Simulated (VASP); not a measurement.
# BH4Pt (F-43m) in VASP: further runs

Runs on BH4Pt. Level: PBE. Tasks: single point, relaxation of cell and atoms.

Program: VASP 6.6.1. These are calculated values, not measurements. Logs are shortened: lines on timing, memory, paths and dates and some standing lists are left out, and cuts for length are marked.

### 1 The cell of the first run

Symmetry: F-43m, No. 216, cubic system. Conventional cell: a = 5.302 Å, b = 5.302 Å, c = 5.302 Å, α = 90.00°, β = 90.00°, γ = 90.00°. B (site symmetry -43m) has 12 H at 2.16 Å and 4 Pt at 2.30 Å within 2.9 Å. Within 1.6 Å of H (site symmetry 3m) lie 3 H at 1.22 Å. Pt (site symmetry -43m) has 4 B at 2.30 Å and 12 H at 2.30 Å within 3.0 Å.

The cell was generated, and may not be a known phase.

### 2 Single point, PBE

The input, INCAR:

```
  PREC = Accurate
  ENCUT = 500
  EDIFF = 1E-6
  ISMEAR = 0
  SIGMA = 0.1
  LREAL = False
  LASPH = True
  NELM = 120
  ALGO = Normal
  ISIF = 2
  LWAVE = False
  LCHARG = False
  GGA = PE
  NBANDS = 18
  GGA_COMPAT = False
```

The input, KPOINTS:

```
regular mesh
0
Gamma
  6 6 6
```

The input, POSCAR:

```
BH4Pt
1.0
    0.0000000000      2.6508426934      2.6508426934
    2.6508426934      0.0000000000      2.6508426934
    2.6508426934      2.6508426934      0.0000000000
B H Pt
1 4 1
Direct
    0.0000000000      0.0000000000      0.0000000000
    0.6685930053     -0.0057790158      0.6685930053
    0.6685930053      0.6685930053     -0.0057790158
    0.6685930053      0.6685930053      0.6685930053
   -0.0057790158      0.6685930053      0.6685930053
    0.2500000000      0.2500000000      0.2500000000
```

Potentials or basis: VASP PAW PBE potentials, release 64 (B, H, Pt).

Started as:

```console
$ cat potpaw_PBE.64/B/POTCAR potpaw_PBE.64/H/POTCAR potpaw_PBE.64/Pt/POTCAR > POTCAR
$ mpirun -np 1 vasp_std > vasp.out
```

OUTCAR:

```text
PREC = Accurate
   ENCUT = 500
   EDIFF = 1E-6
   ISMEAR = 0
   LREAL = False
   LASPH = True
   NELM = 120
   ISIF = 2
   GGA = PE

 ion  position               nearest neighbor table
   1  0.000  0.000  0.000-   6 2.30   6 2.30   6 2.30   6 2.30
   2  0.669  0.994  0.669-
   3  0.669  0.669  0.994-
   4  0.669  0.669  0.669-
   5  0.994  0.669  0.669-
   6  0.250  0.250  0.250-   1 2.30   1 2.30   1 2.30   1 2.30

  LATTYP: Found a face centered cubic cell.
 ALAT       =     5.3016853868

  Lattice vectors:

 A1 = (   0.0000000000,   2.6508426934,   2.6508426934)
 A2 = (   2.6508426934,   0.0000000000,   2.6508426934)
 A3 = (   2.6508426934,   2.6508426934,   0.0000000000)

Analysis of symmetry for initial positions (statically):
=====================================================================
 Subroutine PRICEL returns:
 Original cell was already a primitive cell.

 Routine SETGRP: Setting up the symmetry group for a
 face centered cubic supercell.

 Subroutine GETGRP returns: Found 24 space group operations
 (whereof 24 operations were pure point group operations)
 out of a pool of 48 trial point group operations.

The static configuration has the point symmetry T_d .

Analysis of symmetry for dynamics (positions and initial velocities):
=====================================================================
 Subroutine PRICEL returns:
 Original cell was already a primitive cell.

 Routine SETGRP: Setting up the symmetry group for a
 face centered cubic supercell.

 Subroutine GETGRP returns: Found 24 space group operations
 (whereof 24 operations were pure point group operations)
 out of a pool of 48 trial point group operations.

The dynamic configuration has the point symmetry T_d .

 Subroutine INISYM returns: Found 24 space group operations
 (whereof 24 operations are pure point group operations),
 and found     1 'primitive' translations

----------------------------------------------------------------------------------------

                                     Primitive cell

  volume of cell :      37.2548

  direct lattice vectors                    reciprocal lattice vectors
     0.000000000  2.650842693  2.650842693    -0.188619265  0.188619265  0.188619265
     2.650842693  0.000000000  2.650842693     0.188619265 -0.188619265  0.188619265
     2.650842693  2.650842693  0.000000000     0.188619265  0.188619265 -0.188619265

  length of vectors
     3.748857689  3.748857689  3.748857689     0.326698150  0.326698150  0.326698150

  position of ions in fractional coordinates (direct lattice)
     0.000000000  0.000000000  0.000000000
     0.668593005  0.994220984  0.668593005
     0.668593005  0.668593005  0.994220984
     0.668593005  0.668593005  0.668593005
     0.994220984  0.668593005  0.668593005
     0.250000000  0.250000000  0.250000000

  ion indices of the primitive-cell ions
   primitive index   ion index
                 1           1
                 2           2
                 3           3
                 4           4
                 5           5
                 6           6

----------------------------------------------------------------------------------------

 KPOINTS: regular mesh

Automatic generation of k-mesh.
 Grid dimensions read from file:
 generate k-points for:    6    6    6

 Generating k-lattice:

  Cartesian coordinates                     Fractional coordinates (reciprocal lattice)
    -0.031436544  0.031436544  0.031436544     0.166666667  0.000000000  0.000000000
     0.031436544 -0.031436544  0.031436544     0.000000000  0.166666667  0.000000000
     0.031436544  0.031436544 -0.031436544     0.000000000  0.000000000  0.166666667

  Length of vectors
     0.054449692  0.054449692  0.054449692

  Shift w.r.t. Gamma in fractional coordinates (k-lattice)
     0.000000000  0.000000000  0.000000000

 Subroutine IBZKPT returns following result:
 ===========================================

 Found     16 irreducible k-points:

 Following reciprocal coordinates:
            Coordinates               Weight
  0.000000  0.000000  0.000000      1.000000
  0.166667  0.000000  0.000000      8.000000
  0.333333  0.000000  0.000000      8.000000
  0.500000  0.000000  0.000000      4.000000
  0.166667  0.166667  0.000000      6.000000
  0.333333  0.166667  0.000000     24.000000
[... 8 lines left out ...]
 -0.333333  0.333333  0.166667     24.000000
 -0.333333  0.500000  0.166667     12.000000
   k-points           NKPTS =     16   k-points in BZ     NKDIM =     16   number of bands    NBANDS=     18
   number of dos      NEDOS =    301   number of ions     NIONS =      6
   total plane-waves  NPLWV =  21952
   dimension x,y,z NGX =    28 NGY =   28 NGZ =   28
   dimension x,y,z NGXF=    56 NGYF=   56 NGZF=   56
   ions per type =               1   4   1
   NGX,Y,Z   is equivalent  to a cutoff of  12.42, 12.42, 12.42 a.u.
   NGXF,Y,Z  is equivalent  to a cutoff of  24.83, 24.83, 24.83 a.u.
 SYSTEM =  unknown system
   PREC   = accura    normal or accurate (medium, high low for compatibility)
   ISTART =      0    job   : 0-new  1-cont  2-samecut
   ICHARG =      2    charge: 1-file 2-atom 10-const
   ISPIN  =      1    spin polarized calculation?
   LNONCOLLINEAR =      F non collinear calculations
   LSORBIT =      F    spin-orbit coupling
   LASPH  =      T    aspherical Exc in radial PAW
   ENCUT  =  500.0 eV  36.75 Ry    6.06 a.u.   6.84  6.84  6.84*2*pi/ulx,y,z
   NELM   =    120;   NELMIN=  2; NELMDL= -5     # of ELM steps
   EDIFF  = 0.1E-05   stopping-criterion for ELM
   LREAL  =      F    real-space projection
   EDIFFG = 0.1E-04   stopping-criterion for IOM
   NSW    =      0    number of steps for IOM
   IBRION =     -1    ionic relax: 0-MD 1-quasi-New 2-CG
   NFREE  =      0    steps in history (QN), initial steepest desc. (CG)
   ISIF   =      2    stress and relaxation
   ISYM   =      2    0-nonsym 1-usesym 2-fastsym
   POTIM  = 0.5000    time-step for ionic-motion
   TEBEG  =    0.0;   TEEND  =   0.0 temperature during run
   PSTRESS=    0.0 pullay stress
   NELECT =      17.0000    total number of electrons
   NUPDOWN=      -1.0000    fix difference up-down
   EMIN   =  10.00;   EMAX   =-10.00  energy-range for DOS
   EFERMI =   0.00;   METHOD = LEGACY
   ISMEAR =     0;   SIGMA  =   0.10  broadening in eV -4-tet -1-fermi 0-gaus
   EFERMI_NEDOS =   21; number of points for ismear=-14 and -15
   IALGO  =     38    algorithm
   IMIX   =      4    mixing-type and parameters
     AMIX     =   0.40;   BMIX     =  1.00
     AMIX_MAG =   1.60;   BMIX_MAG =  1.00
  volume/ion in A,a.u.               =       6.21        41.90
  Fermi-wavevector in a.u.,A,eV,Ry     =   1.260367  2.381749 21.613210  1.588526
  Thomas-Fermi vector in A             =   2.393881
   LORBIT       =      0    0 simple, 1 ext, 2 COOP (PROOUT), +10 PAW based schemes
   GGA     = PE    functional components
   LHFCALC =     F    Hartree Fock is set to
   AEXX    =    0.0000 exact exchange contribution
   IVDW    =     0    specifies the selected vdW correction
   LEPSILON=     F    determine dielectric tensor
   LRPA    =     F    only Hartree local field effects (RPA)
 non-spin polarized calculation
 Gauss-broadening in eV      SIGMA  =   0.10
  energy-cutoff  :      500.00
  volume of cell :       37.25
 maximum number of plane-waves:       960
   NGX = 13   NGY = 13   NGZ = 13

 number of electron      17.0000001 magnetization

 Free energy of the ion-electron system (eV)
  ---------------------------------------------------
  ext. energy  EPLUGINS =         0.00000000
  ---------------------------------------------------
  free energy    TOTEN  =       -20.28551086 eV

  energy without entropy =      -20.28019406  energy(sigma->0) =      -20.28285246

 E-fermi :   7.0558     XC(G=0): -11.8359

 val. band max:        7.0393752936   @ k =  -0.3333   0.3333   0.0000
 cond. band min:       7.1327255642   @ k =  -0.1667   0.1667   0.0000
 fundamental gap:      0.0933502705
 Fermi energy:         7.0557887833

 k-point     1 :       0.0000    0.0000    0.0000
  band No.  band energies     occupation
      1      -7.7935      2.00000
      2       1.6021      2.00000
      3       1.6021      2.00000
      4       1.6021      2.00000
      5       3.3439      2.00000
      6       3.3439      2.00000
[... 10 lines left out ...]
     17      17.6207      0.00000
     18      22.9138      0.00000

 k-point     2 :       0.1667    0.0000    0.0000
  band No.  band energies     occupation
      1      -7.4161      2.00000
      2       0.8300      2.00000
      3       1.6932      2.00000
      4       1.6932      2.00000
      5       3.0506      2.00000
      6       3.0506      2.00000
[... 10 lines left out ...]
     17      18.0145      0.00000
     18      24.0464      0.00000

 k-point     3 :       0.3333    0.0000    0.0000
  band No.  band energies     occupation
      1      -6.4090      2.00000
      2      -1.0959      2.00000
      3       1.5179      2.00000
      4       1.5179      2.00000
      5       3.2101      2.00000
      6       3.2101      2.00000
[... 10 lines left out ...]
     17      18.9788      0.00000
     18      24.8764      0.00000

 k-point     4 :       0.5000    0.0000    0.0000
  band No.  band energies     occupation
      1      -5.5866      2.00000
      2      -2.3243      2.00000
      3       1.3261      2.00000
      4       1.3261      2.00000
      5       3.5702      2.00000
      6       3.5702      2.00000
[... 207 lines left out ...]
      4       1.9418      2.00000
      5       2.7088      2.00000
      6       3.6688      2.00000
[... 10 lines left out ...]
     17      21.6022      0.00000
     18      22.9580      0.00000

 k-point    15 :      -0.3333    0.3333    0.1667
  band No.  band energies     occupation
      1      -5.4069      2.00000
      2      -1.5022      2.00000
      3       0.5439      2.00000
      4       1.7623      2.00000
      5       3.0020      2.00000
      6       3.7406      2.00000
[... 10 lines left out ...]
     17      21.2728      0.00000
     18      23.6483      0.00000

 k-point    16 :      -0.3333    0.5000    0.1667
  band No.  band energies     occupation
      1      -5.4133      2.00000
      2      -1.2435      2.00000
      3       1.2043      2.00000
      4       1.4095      2.00000
      5       3.1749      2.00000
      6       3.6258      2.00000
[... 10 lines left out ...]
     17      21.6479      0.00000
     18      24.4167      0.00000

------------------------ aborting loop because EDIFF is reached ----------------------------------------

  FORCE on cell =-STRESS in cart. coord.  units (eV):
  Direction    XX          YY          ZZ          XY          YZ          ZX
  --------------------------------------------------------------------------------------
  -------------------------------------------------------------------------------------
  Total       -0.1195173     -0.1195173     -0.1195173     -0.0000000      0.0000000      0.0000000
  in kB       -5.1399569     -5.1399569     -5.1399569     -0.0000000      0.0000000      0.0000000
  external PRESSURE =      -5.1399569 kB  Pullay stress =       0.0000000 kB

 VOLUME and BASIS-vectors are now :
 -----------------------------------------------------------------------------
  energy-cutoff  :      500.00
  volume of cell :       37.25
      direct lattice vectors                 reciprocal lattice vectors
     0.000000000  2.650842693  2.650842693    -0.188619265  0.188619265  0.188619265
     2.650842693  0.000000000  2.650842693     0.188619265 -0.188619265  0.188619265
     2.650842693  2.650842693  0.000000000     0.188619265  0.188619265 -0.188619265

 POSITION                                       TOTAL-FORCE (eV/Angst)
 -----------------------------------------------------------------------------------
      0.00000      0.00000      0.00000         0.000000      0.000000      0.000000
      4.40786      3.54467      4.40786         0.000641     -0.000641      0.000641
      4.40786      4.40786      3.54467         0.000641      0.000641     -0.000641
      3.54467      3.54467      3.54467        -0.000641     -0.000641     -0.000641
      3.54467      4.40786      4.40786        -0.000641      0.000641      0.000641
      1.32542      1.32542      1.32542         0.000000      0.000000      0.000000
 -----------------------------------------------------------------------------------
    total drift:                                0.000000      0.000000      0.000000

  FREE ENERGIE OF THE ION-ELECTRON SYSTEM (eV)
  ---------------------------------------------------
  free  energy   TOTEN  =       -20.2855108587 eV

  energy  without entropy=      -20.2801940617  energy(sigma->0) =      -20.28285246
```

It used 11 s of CPU time on 1 thread of Intel(R) Xeon(R) Processor (Emerald Rapids) (shared host).

Results:

```yaml
Free_energy: -20.2855 eV
Pressure: -0.5 GPa
Band_gap_on_the_k_mesh: zero (an odd number of electrons rules out a gap without spin polarisation)
```

Caveat: spin-orbit coupling is left out, which moves the levels of the heavy elements; an odd number of electrons without spin polarisation forces a metal; a magnetic or distorted state may lie lower.

### 3 Relaxation of cell and atoms, PBE

This run uses another cell than the first one, of 8.50 Å³/atom.

The input, INCAR:

```
  PREC = Accurate
  ENCUT = 500
  EDIFF = 1E-7
  ISMEAR = 0
  SIGMA = 0.1
  LREAL = False
  LASPH = True
  NELM = 120
  ALGO = Normal
  ISIF = 3
  LWAVE = False
  LCHARG = False
  GGA = PE
  IBRION = 2
  NSW = 90
  EDIFFG = -0.04
  GGA_COMPAT = False
  NELMIN = 4
```

The input, KPOINTS:

```
Automatic mesh
0
Gamma
  6 6 6
```

The input, POSCAR:

```
BH4Pt
1.0
    0.0000000000      2.9429808700      2.9429808700
    2.9429808700      0.0000000000      2.9429808700
    2.9429808700      2.9429808700      0.0000000000
B H Pt
1 4 1
Direct
    0.0000000000      0.0000000000      0.0000000000
    0.6251253300      0.1246240000      0.6251253300
    0.6251253300      0.6251253300      0.1246240000
    0.6251253300      0.6251253300      0.6251253300
    0.1246240000      0.6251253300      0.6251253300
    0.2500000000      0.2500000000      0.2500000000
```

Potentials or basis: VASP PAW PBE potentials, release 64 (B, H, Pt).

Started as:

```console
$ cat potpaw_PBE.64/B/POTCAR potpaw_PBE.64/H/POTCAR potpaw_PBE.64/Pt/POTCAR > POTCAR
$ mpirun -np 1 vasp_std > vasp.out
```

Wall time 2.2 min (1 thread of Intel Xeon 8481C, shared host); peak memory 0.18 GiB.

It converged, with:

| Property | Result |
| --- | --- |
| Free energy | -20.2997 eV |
| Relaxed volume | 6.20 Å³/atom |
| Relaxed cell | a = 3.746 Å, b = 3.746 Å, c = 3.746 Å, α = 60.00°, β = 60.00°, γ = 60.00° |
| Space group after relaxing (to 0.1 Å) | F-43m (No. 216) |
| Energy gained by relaxing | 379.7 meV/atom |
| Ionic steps | 23 |
| Pressure after relaxing | 0.0 GPa |
| Largest force after relaxing | 0.010 eV/Å |
| Band gap on the k mesh | zero (an odd number of electrons rules out a gap without spin polarisation) |

Forces in eV/Å, atoms in the order of the input:
```
B    0.000  0.000  0.000
H   -0.006  0.006 -0.006
H   -0.006 -0.006  0.006
H    0.006  0.006  0.006
H    0.006 -0.006 -0.006
Pt   0.000  0.000  0.000
```

Step by step:
| step | energy change (eV) | largest force (eV/Å) | pressure (GPa) | volume (Å³) |
| --- | --- | --- | --- | --- |
| 1 | 0.0000 | 0.0763 | -28.22 | 50.98 |
| 2 | -1.5948 | 0.0055 | -17.97 | 40.71 |
| 3 | -1.8989 | 0.0431 | -2.67 | 36.37 |
| 4 | -1.9032 | 0.0531 | 0.59 | 35.73 |
| 5 | -1.9030 | 0.0488 | -0.82 | 36.00 |
| 6 | -1.9035 | 0.0490 | -0.83 | 35.99 |
| 7 | -1.9050 | 0.0492 | -0.86 | 35.99 |
| 8 | -1.9080 | 0.0481 | -0.89 | 35.97 |
| 9 | -1.9137 | 0.0439 | -0.82 | 35.94 |
| 10 | -1.9332 | 0.1640 | 0.07 | 35.88 |
| 11 | -2.0729 | 0.3584 | 3.38 | 35.76 |
| 12 | -1.9780 | 1.5764 | 12.48 | 35.51 |
| 13 | -2.1320 | 0.3511 | 4.45 | 35.71 |
| 14 | -2.2432 | 0.0252 | 7.39 | 35.61 |
| 15 | -2.2439 | 0.0129 | 7.35 | 35.63 |
| 16 | -2.2456 | 0.0251 | 7.27 | 35.66 |
| 17 | -2.2470 | 0.1057 | 7.11 | 35.74 |
| 18 | -2.2488 | 0.1023 | 6.90 | 35.78 |
| 19 | -2.2537 | 0.0925 | 6.27 | 35.90 |
| 20 | -2.2621 | 0.0729 | 5.04 | 36.13 |
| 21 | -2.2736 | 0.0347 | 2.68 | 36.60 |
| 22 | -2.2764 | 0.0377 | -1.63 | 37.55 |
| 23 | -2.2785 | 0.0102 | -0.01 | 37.18 |

Final structure:
```yaml
crystal:
  lattice:
    - [0.00000, 2.64898, 2.64898]
    - [2.64898, 0.00000, 2.64898]
    - [2.64898, 2.64898, 0.00000]
  atoms:
    - { symbol: B, position: [0.00000, 0.00000, 0.00000] }
    - { symbol: H, position: [0.66841, 0.99478, 0.66841] }
    - { symbol: H, position: [0.66841, 0.66841, 0.99478] }
    - { symbol: H, position: [0.66841, 0.66841, 0.66841] }
    - { symbol: H, position: [0.99478, 0.66841, 0.66841] }
    - { symbol: Pt, position: [0.25000, 0.25000, 0.25000] }
```

Levels at points of the mesh, in eV from the Fermi level:
```tsv
k point	band 6	band 7	band 8	band 9	band 10	band 11
(0.00, 0.00, 0.00)	-3.72	-3.31	0.53	0.53	0.53	4.63
(0.50, 0.00, 0.00)	-3.49	-3.44	-1.48	1.85	1.85	3.26
(0.50, 0.50, 0.00)	-3.19	-2.66	-2.58	-2.58	-1.97	3.78
```

Caveat: the volume moved by over 15 % at a fixed basis, so the end points are rough; spin-orbit coupling is left out, which moves the levels of the heavy elements; an odd number of electrons without spin polarisation forces a metal; a magnetic or distorted state may lie lower.

The gap in the log of VASP goes by the Fermi energy; the results here count the filled bands.